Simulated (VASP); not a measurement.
# HfB (I4/mmm) in VASP: notebook

The runs below take HfB through single point, with PBEsol.

Everything below comes from runs of VASP 6.6.1. Logs are shortened: lines on timing, memory, paths and dates and some standing lists are left out, and cuts for length are marked.

## Step 1: The cell of the first run

It takes space group I4/mmm (No. 139, tetragonal). Conventional cell: a = 3.398 Å, b = 3.398 Å, c = 4.620 Å, α = 90.00°, β = 90.00°, γ = 90.00°. Within 3.1 Å of Hf (site symmetry 4/mmm) lie 6 B at 2.31 to 2.40 Å. B (site symmetry 4/mmm) has 6 Hf at 2.31 to 2.40 Å within 3.1 Å.

## Step 2: Single point, PBEsol (strain +0.040 along x and y, +0.000 along z)

File INCAR:

```
  PREC = Accurate
  ENCUT = 500
  EDIFF = 1E-6
  ISMEAR = 0
  SIGMA = 0.15
  LREAL = F
  LASPH = T
  NELM = 120
  ALGO = Normal
  ISIF = 2
  LWAVE = F
  LCHARG = T
  GGA = PS
  LELF = T
  LVHAR = T
  NBANDS = 14
  GGA_COMPAT = F
```

File KPOINTS:

```
Automatic mesh
0
Gamma
  18 18 18
```

File POSCAR:

```
HfB
1.0
    0.0000000000      2.4024000000      2.3100000000
    2.4024000000      0.0000000000      2.3100000000
    2.4024000000      2.4024000000      0.0000000000
Hf B
1 1
Direct
    0.5000000000      0.5000000000      0.5000000000
    0.0000000000      0.0000000000      0.0000000000
```

Potentials or basis: VASP PAW PBE potentials, release 64 (Hf_pv, B).

Launch:

```bash
$ cat potpaw_PBE.64/Hf_pv/POTCAR potpaw_PBE.64/B/POTCAR > POTCAR
$ mpirun -np 1 vasp_std > vasp.out
```

OUTCAR:

```text
PREC = Accurate
   ENCUT = 500
   EDIFF = 1E-6
   ISMEAR = 0
   LREAL = F
   LASPH = T
   NELM = 120
   ISIF = 2
   GGA = PS

 ion  position               nearest neighbor table
   1  0.500  0.500  0.500-   2 2.31   2 2.31   2 2.40   2 2.40   2 2.40   2 2.40
   2  0.000  0.000  0.000-   1 2.31   1 2.31   1 2.40   1 2.40   1 2.40   1 2.40

  LATTYP: Found a body centered tetragonal cell.
 ALAT       =     3.3975066622
 C/A-ratio  =     1.3598207331

  Lattice vectors:

 A1 = (   0.0000000000,  -2.4024000000,  -2.3100000000)
 A2 = (   0.0000000000,   2.4024000000,  -2.3100000000)
 A3 = (   2.4024000000,   0.0000000000,   2.3100000000)

Analysis of symmetry for initial positions (statically):
=====================================================================
 Subroutine PRICEL returns:
 Original cell was already a primitive cell.

 Routine SETGRP: Setting up the symmetry group for a
 body centered tetragonal supercell.

 Subroutine GETGRP returns: Found 16 space group operations
 (whereof 16 operations were pure point group operations)
 out of a pool of 16 trial point group operations.

The static configuration has the point symmetry D_4h.

Analysis of symmetry for dynamics (positions and initial velocities):
=====================================================================
 Subroutine PRICEL returns:
 Original cell was already a primitive cell.

 Routine SETGRP: Setting up the symmetry group for a
 body centered tetragonal supercell.

 Subroutine GETGRP returns: Found 16 space group operations
 (whereof 16 operations were pure point group operations)
 out of a pool of 16 trial point group operations.

The dynamic configuration has the point symmetry D_4h.

 Subroutine INISYM returns: Found 16 space group operations
 (whereof 16 operations are pure point group operations),
 and found     1 'primitive' translations

----------------------------------------------------------------------------------------

                                     Primitive cell

  volume of cell :      26.6644

  direct lattice vectors                    reciprocal lattice vectors
     0.000000000  2.402400000  2.310000000    -0.208125208  0.208125208  0.216450216
     2.402400000  0.000000000  2.310000000     0.208125208 -0.208125208  0.216450216
     2.402400000  2.402400000  0.000000000     0.208125208  0.208125208 -0.216450216

  length of vectors
     3.332810490  3.332810490  3.397506662     0.365353118  0.365353118  0.365353118

  position of ions in fractional coordinates (direct lattice)
     0.500000000  0.500000000  0.500000000
     0.000000000  0.000000000  0.000000000

  ion indices of the primitive-cell ions
   primitive index   ion index
                 1           1
                 2           2

----------------------------------------------------------------------------------------

 KPOINTS: Automatic mesh

Automatic generation of k-mesh.
 Grid dimensions read from file:
 generate k-points for:   18   18   18

 Generating k-lattice:

  Cartesian coordinates                     Fractional coordinates (reciprocal lattice)
    -0.011562512  0.011562512  0.012025012     0.055555556 -0.000000000  0.000000000
     0.011562512 -0.011562512  0.012025012    -0.000000000  0.055555556  0.000000000
     0.011562512  0.011562512 -0.012025012     0.000000000  0.000000000  0.055555556

  Length of vectors
     0.020297395  0.020297395  0.020297395

  Shift w.r.t. Gamma in fractional coordinates (k-lattice)
     0.000000000  0.000000000  0.000000000

 Subroutine IBZKPT returns following result:
 ===========================================

 Found    480 irreducible k-points:

 Following reciprocal coordinates:
            Coordinates               Weight
  0.000000  0.000000  0.000000      1.000000
  0.055556  0.000000  0.000000      8.000000
  0.111111  0.000000  0.000000      8.000000
  0.166667 -0.000000  0.000000      8.000000
  0.222222 -0.000000  0.000000      8.000000
  0.277778 -0.000000  0.000000      8.000000
[... 16 lines left out ...]
 -0.277778  0.055556  0.000000      8.000000
 -0.222222  0.055556  0.000000      8.000000
 [... further k-points ...]
   k-points           NKPTS =    480   k-points in BZ     NKDIM =    480   number of bands    NBANDS=     14
   number of dos      NEDOS =    301   number of ions     NIONS =      2
   total plane-waves  NPLWV =  16128
   dimension x,y,z NGX =    24 NGY =   24 NGZ =   28
   dimension x,y,z NGXF=    48 NGYF=   48 NGZF=   56
   ions per type =               1   1
   NGX,Y,Z   is equivalent  to a cutoff of  11.97, 11.97, 13.70 a.u.
   NGXF,Y,Z  is equivalent  to a cutoff of  23.94, 23.94, 27.40 a.u.
 SYSTEM =  unknown system
   PREC   = accura    normal or accurate (medium, high low for compatibility)
   ISTART =      0    job   : 0-new  1-cont  2-samecut
   ICHARG =      2    charge: 1-file 2-atom 10-const
   ISPIN  =      1    spin polarized calculation?
   LNONCOLLINEAR =      F non collinear calculations
   LSORBIT =      F    spin-orbit coupling
   LASPH  =      T    aspherical Exc in radial PAW
   ENCUT  =  500.0 eV  36.75 Ry    6.06 a.u.   6.08  6.08  6.19*2*pi/ulx,y,z
   NELM   =    120;   NELMIN=  2; NELMDL= -5     # of ELM steps
   EDIFF  = 0.1E-05   stopping-criterion for ELM
   LREAL  =      F    real-space projection
   EDIFFG = 0.1E-04   stopping-criterion for IOM
   NSW    =      0    number of steps for IOM
   IBRION =     -1    ionic relax: 0-MD 1-quasi-New 2-CG
   NFREE  =      0    steps in history (QN), initial steepest desc. (CG)
   ISIF   =      2    stress and relaxation
   ISYM   =      2    0-nonsym 1-usesym 2-fastsym
   POTIM  = 0.5000    time-step for ionic-motion
   TEBEG  =    0.0;   TEEND  =   0.0 temperature during run
   PSTRESS=    0.0 pullay stress
   NELECT =      13.0000    total number of electrons
   NUPDOWN=      -1.0000    fix difference up-down
   EMIN   =  10.00;   EMAX   =-10.00  energy-range for DOS
   EFERMI =   0.00;   METHOD = LEGACY
   ISMEAR =     0;   SIGMA  =   0.15  broadening in eV -4-tet -1-fermi 0-gaus
   EFERMI_NEDOS =   21; number of points for ismear=-14 and -15
   IALGO  =     38    algorithm
   IMIX   =      4    mixing-type and parameters
     AMIX     =   0.40;   BMIX     =  1.00
     AMIX_MAG =   1.60;   BMIX_MAG =  1.00
  volume/ion in A,a.u.               =      13.33        89.97
  Fermi-wavevector in a.u.,A,eV,Ry     =   1.288482  2.434878 22.588206  1.660186
  Thomas-Fermi vector in A             =   2.420433
   LORBIT       =      0    0 simple, 1 ext, 2 COOP (PROOUT), +10 PAW based schemes
   GGA     = PS    functional components
   LHFCALC =     F    Hartree Fock is set to
   AEXX    =    0.0000 exact exchange contribution
   IVDW    =     0    specifies the selected vdW correction
   LEPSILON=     F    determine dielectric tensor
   LRPA    =     F    only Hartree local field effects (RPA)
 non-spin polarized calculation
 Gauss-broadening in eV      SIGMA  =   0.15
  energy-cutoff  :      500.00
  volume of cell :       26.66
 maximum number of plane-waves:       692
   NGX = 13   NGY = 13   NGZ = 13

 number of electron      13.0000000 magnetization

 Free energy of the ion-electron system (eV)
  ---------------------------------------------------
  ext. energy  EPLUGINS =         0.00000000
  ---------------------------------------------------
  free energy    TOTEN  =       -18.36234784 eV

  energy without entropy =      -18.34973086  energy(sigma->0) =      -18.35603935

 E-fermi :   4.5178     XC(G=0): -12.0321

 val. band max:        4.5165377704   @ k =  -0.3889   0.1111   0.4444
 cond. band min:       4.5217921843   @ k =  -0.2222   0.1111   0.0556
 fundamental gap:      0.0052544140
 Fermi energy:         4.5177666451

 k-point     1 :       0.0000    0.0000    0.0000
  band No.  band energies     occupation
      1     -24.1583      2.00000
      2     -24.1583      2.00000
      3     -24.1565      2.00000
      4      -4.8009      2.00000
      5       6.4391      0.00000
      6       6.4391      0.00000
      7       6.8732      0.00000
      8       8.1774      0.00000
      9       8.2015      0.00000
     10       8.2015      0.00000
     11       8.4427      0.00000
     12       8.5715      0.00000
     13      15.8703      0.00000
     14      16.4632      0.00000

 k-point     2 :       0.0556    0.0000    0.0000
  band No.  band energies     occupation
      1     -24.1753      2.00000
      2     -24.1607      2.00000
      3     -24.1584      2.00000
      4      -4.7191      2.00000
      5       6.2067      0.00000
      6       6.3824      0.00000
      7       6.7434      0.00000
      8       7.4021      0.00000
      9       7.5920      0.00000
     10       8.4594      0.00000
     11       9.2005      0.00000
     12       9.5408      0.00000
     13      16.0816      0.00000
     14      16.5739      0.00000

 k-point     3 :       0.1111    0.0000    0.0000
  band No.  band energies     occupation
      1     -24.2258      2.00000
      2     -24.1675      2.00000
      3     -24.1623      2.00000
      4      -4.4780      2.00000
      5       5.5589      0.00000
      6       5.9639      0.00000
      7       6.2640      0.00000
      8       7.1968      0.00000
      9       7.3492      0.00000
     10       8.7391      0.00000
     11      10.3196      0.00000
     12      10.7051      0.00000
     13      16.6787      0.00000
     14      16.8709      0.00000
[... 324 lines left out ...]
 k-point    23 :      -0.2778    0.0556    0.0000
  band No.  band energies     occupation
      1     -24.5136      2.00000
      2     -24.2075      2.00000
      3     -24.2026      2.00000
      4      -2.7254      2.00000
      5       2.7920      2.00000
      6       3.9480      2.00000
      7       4.2934      1.96558
      8       8.3945      0.00000
      9       9.0396      0.00000
     10       9.8012      0.00000
     11      14.2657      0.00000
     12      15.0211      0.00000
     13      16.2783      0.00000
     14      19.1775      0.00000

 k-point    24 :      -0.2222    0.0556    0.0000
  band No.  band energies     occupation
      1     -24.4208      2.00000
      2     -24.1998      2.00000
      3     -24.1886      2.00000
      4      -3.3542      2.00000
      5       3.6043      2.00000
      6       4.4179      1.65363
      7       4.7556      0.02494
      8       7.7629      0.00000
      9       8.5951      0.00000
     10       9.4800      0.00000
     11      13.0516      0.00000
     12      13.7943      0.00000
     13      17.0982      0.00000
     14      18.9043      0.00000

 [... further k-points ...]

------------------------ aborting loop because EDIFF is reached ----------------------------------------

  FORCE on cell =-STRESS in cart. coord.  units (eV):
  Direction    XX          YY          ZZ          XY          YZ          ZX
  --------------------------------------------------------------------------------------
  -------------------------------------------------------------------------------------
  Total        0.1596568      0.1596568      2.8707208      0.0000000     -0.0000000     -0.0000000
  in kB        9.5932440      9.5932440    172.4919889      0.0000000     -0.0000000     -0.0000000
  external PRESSURE =      63.8928256 kB  Pullay stress =       0.0000000 kB

 VOLUME and BASIS-vectors are now :
 -----------------------------------------------------------------------------
  energy-cutoff  :      500.00
  volume of cell :       26.66
      direct lattice vectors                 reciprocal lattice vectors
     0.000000000  2.402400000  2.310000000    -0.208125208  0.208125208  0.216450216
     2.402400000  0.000000000  2.310000000     0.208125208 -0.208125208  0.216450216
     2.402400000  2.402400000  0.000000000     0.208125208  0.208125208 -0.216450216

 POSITION                                       TOTAL-FORCE (eV/Angst)
 -----------------------------------------------------------------------------------
      2.40240      2.40240      2.31000         0.000000     -0.000000      0.000000
      0.00000      0.00000      0.00000        -0.000000      0.000000     -0.000000
 -----------------------------------------------------------------------------------
    total drift:                                0.000000     -0.000000      0.000000

  FREE ENERGIE OF THE ION-ELECTRON SYSTEM (eV)
  ---------------------------------------------------
  free  energy   TOTEN  =       -18.3623478357 eV

  energy  without entropy=      -18.3497308644  energy(sigma->0) =      -18.35603935
```

Run time: 62 s. Hardware: 1 thread of Intel Xeon (Emerald Rapids), shared host; peak memory 0.29 GiB.

Results:

```yaml
Free_energy: -18.3623 eV
Pressure: 6.4 GPa
Band_gap_on_the_k_mesh: zero (an odd number of electrons rules out a gap without spin polarisation)
```

Caveat: the cell differs from its parent crystal (strain +0.040 along x and y, +0.000 along z); the stress differs along the axes, from 1 to 17 GPa; the PAW data sets were made with another functional, which shifts forces and pressure a little; spin-orbit coupling is left out, which moves the levels of the heavy elements; an odd number of electrons without spin polarisation forces a metal; a magnetic or distorted state may lie lower.

## Step 3: Single point, PBEsol (strain -0.040 along x and y, +0.080 along z)

File INCAR:

```
SYSTEM = HfB
PREC     = Accurate       ! precision mode
ENCUT    = 500            ! plane-wave cutoff, eV
EDIFF    = 1E-6           ! SCF threshold, eV
ISMEAR   = 0              ! smearing method
SIGMA    = 0.15           ! smearing width, eV
LREAL    = .False.        ! projectors in reciprocal space
LASPH    = .True.         ! aspherical terms in the spheres
NELM     = 120            ! most SCF steps
ALGO     = Normal         ! electronic algorithm
ISIF     = 2              ! what is computed and relaxed
LWAVE    = .False.        ! write WAVECAR
LCHARG   = .False.        ! write CHGCAR
GGA      = PS             ! functional
NBANDS   = 14             ! bands
GGA_COMPAT= .False.
```

File KPOINTS:

```
regular mesh
0
Gamma
  18 18 18
  0 0 0
```

File POSCAR:

```
HfB
1.0
    0.0000000000      2.2176000000      2.4948000000
    2.2176000000      0.0000000000      2.4948000000
    2.2176000000      2.2176000000      0.0000000000
Hf B
1 1
Direct
    0.5000000000      0.5000000000      0.5000000000
    0.0000000000      0.0000000000      0.0000000000
```

Potentials or basis: VASP PAW PBE potentials, release 64 (Hf_pv, B).

Launch:

```bash
$ cat potpaw_PBE.64/Hf_pv/POTCAR potpaw_PBE.64/B/POTCAR > POTCAR
$ mpirun -np 1 vasp_std > vasp.out
```

Run time: 100 s. Hardware: 1 thread of Intel Xeon 8481C, shared host; peak memory 0.28 GiB.

Results (log left out):

```
Free energy            : -17.8399 eV
Pressure               : 30.8 GPa
Band gap on the k mesh : zero (an odd number of electrons rules out a gap without spin polarisation)
```

Stress tensor (GPa, compression positive):
```
49.94  0.00  0.00
 0.00 49.94  0.00
 0.00  0.00 -7.52
```

Levels at points of the mesh, in eV from the Fermi level:
| k point | band 5 | band 6 | band 7 | band 8 | band 9 | band 10 |
| --- | --- | --- | --- | --- | --- | --- |
| (0.00, 0.00, 0.00) | 1.22 | 2.69 | 2.69 | 3.01 | 3.48 | 4.29 |
| (0.50, 0.00, 0.00) | -3.88 | -1.76 | -1.30 | 6.19 | 6.94 | 7.87 |
| (0.50, 0.50, 0.00) | -1.75 | -1.10 | 3.04 | 3.04 | 6.20 | 7.79 |
| (0.50, 0.00, 0.50) | -1.17 | -0.33 | 1.93 | 2.45 | 5.86 | 6.87 |

Caveat: the cell differs from its parent crystal (strain -0.040 along x and y, +0.080 along z); the stress differs along the axes, from -8 to 50 GPa; the PAW data sets were made with another functional, which shifts forces and pressure a little; spin-orbit coupling is left out, which moves the levels of the heavy elements; an odd number of electrons without spin polarisation forces a metal; a magnetic or distorted state may lie lower.

## Step 4: Single point, PBEsol (strain -0.080 along x and y, +0.080 along z)

File INCAR:

```
SYSTEM = HfB
PREC = Accurate
ENCUT = 500
EDIFF = 1E-6
ISMEAR = 0
SIGMA = 0.15
LREAL = .FALSE.
LASPH = .TRUE.
NELM = 120
ALGO = Normal
ISIF = 2
LWAVE = .FALSE.
LCHARG = .TRUE.
GGA = PS
LELF = .TRUE.
LVHAR = .TRUE.
NBANDS = 14
GGA_COMPAT = .FALSE.
```

File KPOINTS:

```
regular mesh
0
G
  18 18 18
  0 0 0
```

File POSCAR:

```
HfB
1.0
    0.0000000000      2.1252000000      2.4948000000
    2.1252000000      0.0000000000      2.4948000000
    2.1252000000      2.1252000000      0.0000000000
Hf B
1 1
Direct
    0.5000000000      0.5000000000      0.5000000000
    0.0000000000      0.0000000000      0.0000000000
```

Launch:

```bash
$ cat potpaw_PBE.64/Hf_pv/POTCAR potpaw_PBE.64/B/POTCAR > POTCAR
$ mpirun -np 1 vasp_std > vasp.out
```

It took 68 s on 1 thread of Intel Xeon 8481C, shared host; peak memory 0.26 GiB.

Results (log left out):

```
Free energy            : -16.9522 eV
Pressure               : 62.1 GPa
Band gap on the k mesh : zero (an odd number of electrons rules out a gap without spin polarisation)
```

Stress tensor (GPa, compression positive):
```
94.23  0.00  0.00
 0.00 94.23  0.00
 0.00  0.00 -2.12
```

Levels at points of the mesh, in eV from the Fermi level:
| k point | band 4 | band 5 | band 6 | band 7 | band 8 | band 9 | band 10 | band 11 |
| --- | --- | --- | --- | --- | --- | --- | --- | --- |
| (0.00, 0.00, 0.00) | -9.89 | 0.79 | 2.58 | 3.01 | 3.01 | 3.35 | 4.70 | 4.70 |
| (0.50, 0.00, 0.00) | -5.41 | -3.43 | -2.24 | -1.54 | 6.65 | 7.61 | 8.60 | 8.81 |
| (0.50, 0.50, 0.00) | -7.39 | -1.89 | -1.40 | 3.61 | 3.61 | 6.72 | 8.38 | 8.38 |
| (0.50, 0.00, 0.50) | -7.04 | -1.46 | 0.28 | 1.90 | 2.95 | 6.08 | 6.91 | 9.79 |

Caveat: the cell differs from its parent crystal (strain -0.080 along x and y, +0.080 along z); the stress differs along the axes, from -2 to 94 GPa; the PAW data sets were made with another functional, which shifts forces and pressure a little; spin-orbit coupling is left out, which moves the levels of the heavy elements; an odd number of electrons without spin polarisation forces a metal; a magnetic or distorted state may lie lower.

## Step 5: Overview

| cell | gap on the mesh (eV) | pressure (GPa) |
| --- | --- | --- |
| a = 3.333, b = 3.333, c = 3.398 Å, angles 59.4, 59.4, 61.3°, 2 atoms | none | 6.4 |
| a = 3.338, b = 3.338, c = 3.136 Å, angles 62.0, 62.0, 56.0°, 2 atoms | none | 30.8 |
| a = 3.277, b = 3.277, c = 3.005 Å, angles 62.7, 62.7, 54.6°, 2 atoms | none | 62.1 |

Alike in all rows: task single point; level PBEsol; potentials or basis VASP PAW PBE potentials, release 64 (Hf_pv, B); no spin polarisation; k mesh 18 × 18 × 18; cutoff (eV) 500; smearing gaussian 0.15 eV.

Caveats: the PAW data sets were made with another functional, which shifts forces and pressure a little; spin-orbit coupling is left out, which moves the levels of the heavy elements; an odd number of electrons without spin polarisation forces a metal; a magnetic or distorted state may lie lower; the stress differs along the axes, from 1 to 17 GPa (at least some runs); the stress differs along the axes, from -8 to 50 GPa (at least some runs); the stress differs along the axes, from -2 to 94 GPa (at least some runs).

Total energies depend on the potentials used, so only differences within one code and one set of settings carry meaning.
